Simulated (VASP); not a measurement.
# Ti (P6_3/mmc) in VASP: notebook

Runs on Ti. Level: PBE+U. Tasks: single point.

Everything below comes from runs of VASP 6.6.1. Logs are shortened: lines on timing, memory, paths and dates and some standing lists are left out, and cuts for length are marked.

## Step 1: The cell of the first run

The structure is hexagonal, space group P6_3/mmc (No. 194). The conventional cell has a = 2.944 Å, b = 2.944 Å, c = 4.680 Å, α = 90.00°, β = 90.00°, γ = 120.00°. Ti (site symmetry -6m2) has 12 Ti at 2.89 to 2.94 Å within 3.8 Å.

## Step 2: Single point, PBE+U

The input, INCAR:

```
SYSTEM = Ti
ALGO = Normal
EDIFF = 1E-6
ENCUT = 500
GGA = PE
GGA_COMPAT = .FALSE.
ISIF = 2
ISMEAR = -1
LASPH = .TRUE.
LCHARG = .FALSE.
LDAU = .TRUE.
LDAUJ = 0
LDAUL = 2
LDAUPRINT = 1
LDAUTYPE = 2
LDAUU = 2
LMAXMIX = 4
LREAL = .FALSE.
LWAVE = .FALSE.
NBANDS = 19
NELM = 200
PREC = Accurate
SIGMA = 0.1
```

The input, KPOINTS:

```
k-points
0
G
  6 6 4
  0 0 0
```

The input, POSCAR:

```
Ti
1.0
    2.9443888584      0.0000000000      0.0000000000
   -1.4721944292      2.5499155500      0.0000000000
    0.0000000000      0.0000000000      4.6801206153
Ti
2
Direct
    0.4498511621      0.6668672226      0.9672895947
    0.7831844954      0.3335338892      0.4672895947
```

Potentials or basis: VASP PAW PBE potentials, release 64 (Ti_sv).

Started as:

```sh
> cat potpaw_PBE.64/Ti_sv/POTCAR > POTCAR
> mpirun -np 1 vasp_std > vasp.out
```

OUTCAR:

```text
SYSTEM = Ti
   EDIFF = 1E-6
   ENCUT = 500
   GGA = PE
   ISIF = 2
   ISMEAR = -1
   LASPH = .TRUE.
   LREAL = .FALSE.
   NELM = 200
   PREC = Accurate

 ion  position               nearest neighbor table
   1  0.450  0.667  0.967-   2 2.89   2 2.89   2 2.89   2 2.89   2 2.89   2 2.89
   2  0.783  0.334  0.467-   1 2.89   1 2.89   1 2.89   1 2.89   1 2.89   1 2.89

  LATTYP: Found a hexagonal cell.
 ALAT       =     2.9443888584
 C/A-ratio  =     1.5895049331

  Lattice vectors:

 A1 = (   2.9443888584,   0.0000000000,   0.0000000000)
 A2 = (  -1.4721944292,   2.5499155500,   0.0000000000)
 A3 = (   0.0000000000,   0.0000000000,   4.6801206153)

Analysis of symmetry for initial positions (statically):
=====================================================================
 Subroutine PRICEL returns:
 Original cell was already a primitive cell.

 Routine SETGRP: Setting up the symmetry group for a
 hexagonal supercell.

 Subroutine GETGRP returns: Found 24 space group operations
 (whereof  1 operations were pure point group operations)
 out of a pool of 24 trial point group operations.

The static configuration has the point symmetry C_1 .
 The point group associated with its full space group is D_6h.

Analysis of symmetry for dynamics (positions and initial velocities):
=====================================================================
 Subroutine PRICEL returns:
 Original cell was already a primitive cell.

 Routine SETGRP: Setting up the symmetry group for a
 hexagonal supercell.

 Subroutine GETGRP returns: Found 24 space group operations
 (whereof  1 operations were pure point group operations)
 out of a pool of 24 trial point group operations.

The dynamic configuration has the point symmetry C_1 .
 The point group associated with its full space group is D_6h.

 Subroutine INISYM returns: Found 24 space group operations
 (whereof  1 operations are pure point group operations),
 and found     1 'primitive' translations

[... 164 lines left out ...]

atom =   2  type =  1  l = 2

 onsite density matrix

spin component  1

  0.1918 -0.0000 -0.0000 -0.0000  0.0000
 -0.0000  0.1507  0.0000  0.0000 -0.0000
 -0.0000  0.0000  0.2203  0.0000  0.0000
 -0.0000  0.0000  0.0000  0.1507  0.0000
  0.0000 -0.0000  0.0000  0.0000  0.1918

spin component  2

  0.1918 -0.0000 -0.0000 -0.0000  0.0000
 -0.0000  0.1507  0.0000  0.0000 -0.0000
 -0.0000  0.0000  0.2203  0.0000  0.0000
 -0.0000  0.0000  0.0000  0.1507  0.0000
  0.0000 -0.0000  0.0000  0.0000  0.1918

 occupancies and eigenvectors

  o =  0.1507  v =  0.0000  0.0000  0.0000 -1.0000  0.0000  0.0000  0.0000  0.0000  0.0000  0.0000      0.0000  0.0000  0.0000  0.0000  0.0000  0.0000  0.0000  0.0000  0.0000  0.0000
  o =  0.1507  v =  0.0000  0.0000  0.0000  0.0000  0.0000  0.0000  0.0000  0.0000 -1.0000  0.0000      0.0000  0.0000  0.0000  0.0000  0.0000  0.0000  0.0000  0.0000  0.0000  0.0000
  o =  0.1507  v =  0.0000 -1.0000  0.0000 -0.0000 -0.0000  0.0000  0.0000  0.0000  0.0000  0.0000      0.0000  0.0000  0.0000  0.0000  0.0000  0.0000  0.0000  0.0000  0.0000  0.0000
  o =  0.1507  v =  0.0000  0.0000  0.0000  0.0000  0.0000  0.0000 -1.0000  0.0000 -0.0000 -0.0000      0.0000  0.0000  0.0000  0.0000  0.0000  0.0000  0.0000  0.0000  0.0000  0.0000
  o =  0.1918  v =  1.0000  0.0000  0.0000  0.0000  0.0000  0.0000  0.0000  0.0000  0.0000  0.0000      0.0000  0.0000  0.0000  0.0000  0.0000  0.0000  0.0000  0.0000  0.0000  0.0000
  o =  0.1918  v =  0.0000  0.0000  0.0000  0.0000  0.0000  1.0000  0.0000  0.0000  0.0000  0.0000      0.0000  0.0000  0.0000  0.0000  0.0000  0.0000  0.0000  0.0000  0.0000  0.0000
  o =  0.1918  v =  0.0000  0.0000  0.0000  0.0000  0.0000  0.0000 -0.0000 -0.0000  0.0000  1.0000      0.0000  0.0000  0.0000  0.0000  0.0000  0.0000  0.0000  0.0000  0.0000  0.0000
  o =  0.1918  v =  0.0000 -0.0000 -0.0000  0.0000  1.0000  0.0000  0.0000  0.0000  0.0000  0.0000      0.0000  0.0000  0.0000  0.0000  0.0000  0.0000  0.0000  0.0000  0.0000  0.0000
  o =  0.2203  v =  0.0000  0.0000  0.0000  0.0000  0.0000  0.0000  0.0000  1.0000  0.0000  0.0000      0.0000  0.0000  0.0000  0.0000  0.0000  0.0000  0.0000  0.0000  0.0000  0.0000
  o =  0.2203  v =  0.0000  0.0000  1.0000  0.0000  0.0000  0.0000  0.0000  0.0000  0.0000  0.0000      0.0000  0.0000  0.0000  0.0000  0.0000  0.0000  0.0000  0.0000  0.0000  0.0000

 number of electron      24.0000002 magnetization

 Free energy of the ion-electron system (eV)
  ---------------------------------------------------
  ext. energy  EPLUGINS =         0.00000000
  ---------------------------------------------------
  free energy    TOTEN  =       -12.69533602 eV

  energy without entropy =      -12.61577456  energy(sigma->0) =      -12.65555529

 E-fermi :   8.4897     XC(G=0): -11.4756

 val. band max:        8.4387542151   @ k =   0.0000   0.0000   0.2500
 cond. band min:       8.5066011193   @ k =   0.1667  -0.0000   0.0000
 fundamental gap:      0.0678469042
 Fermi energy:         8.4896653256

 k-point     1 :       0.0000    0.0000    0.0000
  band No.  band energies     occupation
      1     -48.9643      2.00000
      2     -48.8380      2.00000
      3     -25.4943      2.00000
      4     -24.9056      2.00000
      5     -24.9056      2.00000
      6     -24.8296      2.00000
[... 439 lines left out ...]
      6     -25.1638      2.00000
[... 11 lines left out ...]
     18      11.6548      0.00000
     19      15.0129      0.00000

------------------------ aborting loop because EDIFF is reached ----------------------------------------

  FORCE on cell =-STRESS in cart. coord.  units (eV):
  Direction    XX          YY          ZZ          XY          YZ          ZX
  --------------------------------------------------------------------------------------
  -------------------------------------------------------------------------------------
  Total        0.6383800      0.6383800      0.8081318      0.0000000     -0.0000000      0.0000000
  in kB       29.1079672     29.1079672     36.8480730      0.0000000     -0.0000000      0.0000000
  external PRESSURE =      31.6880024 kB  Pullay stress =       0.0000000 kB

 VOLUME and BASIS-vectors are now :
 -----------------------------------------------------------------------------
  energy-cutoff  :      500.00
  volume of cell :       35.14
      direct lattice vectors                 reciprocal lattice vectors
     2.944388858  0.000000000  0.000000000     0.339629053  0.196084925  0.000000000
    -1.472194429  2.549915550  0.000000000     0.000000000  0.392169850  0.000000000
     0.000000000  0.000000000  4.680120615     0.000000000  0.000000000  0.213669707

 POSITION                                       TOTAL-FORCE (eV/Angst)
 -----------------------------------------------------------------------------------
      0.34278      1.70046      4.52703        -0.000000     -0.000000      0.000000
      1.81497      0.85048      2.18697         0.000000      0.000000      0.000000
 -----------------------------------------------------------------------------------
    total drift:                                0.000030     -0.000001     -0.000057

  FREE ENERGIE OF THE ION-ELECTRON SYSTEM (eV)
  ---------------------------------------------------
  free  energy   TOTEN  =       -12.6953360174 eV

  energy  without entropy=      -12.6157745639  energy(sigma->0) =      -12.65555529
```

It took 11 s on 1 thread of Intel Xeon Platinum 8259CL at 2.50GHz (Skylake/Cascade Lake), shared host; peak memory 0.15 GiB.

What came out:

```
Free energy            : -12.6953 eV
Pressure               : 3.2 GPa
Band gap on the k mesh : zero (bands 12 and 13 overlap by 1.14 eV)
```

Eigenvalues of the final occupation matrices:
| site | spin | trace | eigenvalues |
| --- | --- | --- | --- |
| site 1 d | 1 | 0.91 | 0.15 0.15 0.19 0.19 0.22 |
| site 1 d | 2 | 0.91 | 0.15 0.15 0.19 0.19 0.22 |
| site 2 d | 1 | 0.91 | 0.15 0.15 0.19 0.19 0.22 |
| site 2 d | 2 | 0.91 | 0.15 0.15 0.19 0.19 0.22 |

Caveat: the k points lie up to 0.41 Å⁻¹ apart, too coarse for converged energies and pressures of a metal; U without spin polarisation on a metal has little footing; the U is typed as a test and isn't derived for this compound.

## Step 3: Single point, PBE+U

The input, INCAR:

```
ALGO = Normal
EDIFF = 1E-6
ENCUT = 500
GGA = PE
GGA_COMPAT = F
ISIF = 2
ISMEAR = -1
LASPH = T
LCHARG = F
LDAU = T
LDAUJ = 0
LDAUL = 2
LDAUPRINT = 1
LDAUTYPE = 2
LDAUU = 2
LMAXMIX = 4
LREAL = F
LWAVE = F
NBANDS = 19
NELM = 200
PREC = Accurate
SIGMA = 0.1
```

The input, KPOINTS:

```
k-points
0
Gamma
  6 6 4
```

POSCAR is that of step 2.

Potentials or basis: VASP PAW PBE potentials, release 64 (Ti_sv).

Started as:

```sh
> cat potpaw_PBE.64/Ti_sv/POTCAR > POTCAR
> mpirun -np 1 vasp_std > vasp.out
```

It took 12 s on 1 thread of Intel Xeon Platinum 8259CL at 2.50GHz (Skylake/Cascade Lake), shared host; peak memory 0.15 GiB.

The run converged. Its results:

| Quantity | Value |
| --- | --- |
| Free energy | -12.6953 eV |
| Pressure | 3.2 GPa |
| Band gap on the k mesh | zero (bands 12 and 13 overlap by 1.14 eV) |

Stress tensor (GPa, compression positive):
```
2.91 0.00 0.00
0.00 2.91 0.00
0.00 0.00 3.68
```

Levels at points of the mesh, in eV from the Fermi level:
| k point | band 8 | band 9 | band 10 | band 11 | band 12 | band 13 | band 14 | band 15 | band 16 | band 17 |
| --- | --- | --- | --- | --- | --- | --- | --- | --- | --- | --- |
| (0.00, 0.00, 0.00) | -33.30 | -6.48 | -2.76 | 0.41 | 0.82 | 0.82 | 0.88 | 1.31 | 1.31 | 1.77 |
| (0.50, 0.00, 0.00) | -33.37 | -2.46 | -2.15 | -1.77 | -0.84 | 0.63 | 0.65 | 1.13 | 3.37 | 3.59 |
| (0.00, 0.00, 0.50) | -33.35 | -4.63 | -4.63 | 0.04 | 0.04 | 0.75 | 0.75 | 0.75 | 0.75 | 2.90 |
| (0.50, 0.00, 0.50) | -33.45 | -2.55 | -2.55 | -0.80 | -0.80 | 1.08 | 1.08 | 1.85 | 1.85 | 3.50 |

Eigenvalues of the final occupation matrices:
| site | spin | trace | eigenvalues |
| --- | --- | --- | --- |
| site 1 d | 1 | 0.91 | 0.15 0.15 0.19 0.19 0.22 |
| site 1 d | 2 | 0.91 | 0.15 0.15 0.19 0.19 0.22 |
| site 2 d | 1 | 0.91 | 0.15 0.15 0.19 0.19 0.22 |
| site 2 d | 2 | 0.91 | 0.15 0.15 0.19 0.19 0.22 |

Caveat: the k points lie up to 0.41 Å⁻¹ apart, too coarse for converged energies and pressures of a metal; U without spin polarisation on a metal has little footing; the U is typed as a test and isn't derived for this compound.

The gap in the log of VASP goes by the Fermi energy; the results here count the filled bands.